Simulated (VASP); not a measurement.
Set up this calculation in VASP 6.6.1, as the native input.

| Property | Result |
| --- | --- |
| Task | single point |
| Functional | PBEsol |
| Potentials or basis | VASP PAW PBE potentials, release 64 (Fe) |
| Cutoff | 520 eV |
| k mesh | 13 × 13 × 7 |
| Occupations | fermi-dirac, width 0.15 eV |
| Spin | no spin polarisation |
| Dipole correction | no |
| Further INCAR settings | ALGO = Normal; EDIFF = 1e-07; NBANDS = 15 |

The structure of Fe lies in POSCAR:

```
Fe
1.0
    0.0000000000      1.9417400000      1.9651050000
    1.4984400000      0.0000000000      1.9651050000
    2.9968790000      3.8834790000      0.0000000000
Fe
2
Direct
    0.0000000000      0.0000000000      0.0000000000
    0.0000000000      0.0000000000      0.5000000000
```

These files were run (other wordings do the same):

INCAR

```
PREC = Accurate
ENCUT = 520
EDIFF = 1E-7
ISMEAR = -1
SIGMA = 0.15
LREAL = False
LASPH = True
NELM = 80
ALGO = Normal
ISIF = 2
LWAVE = False
LCHARG = False
GGA = PS
NBANDS = 15
```

KPOINTS

```
regular mesh
0
Gamma
  13 13 7
```

Potentials or basis: VASP PAW PBE potentials, release 64 (Fe).

The run is started by

```bash
$ cat potpaw_PBE.64/Fe/POTCAR > POTCAR
$ mpirun -np 1 vasp_std > vasp.out
```

It gave:

```
Pressure               : -26.9 GPa
Band gap on the k mesh : zero (bands 8 and 9 overlap by 1.60 eV)
```

Caveat: the cell stands under tension; the PAW data sets were made with another functional, which shifts forces and pressure a little; the run has no spin polarisation.

Run time: 4.1 min on 1 thread of Intel Xeon 8259CL, with other jobs on the host, peak memory 0.29 GiB.
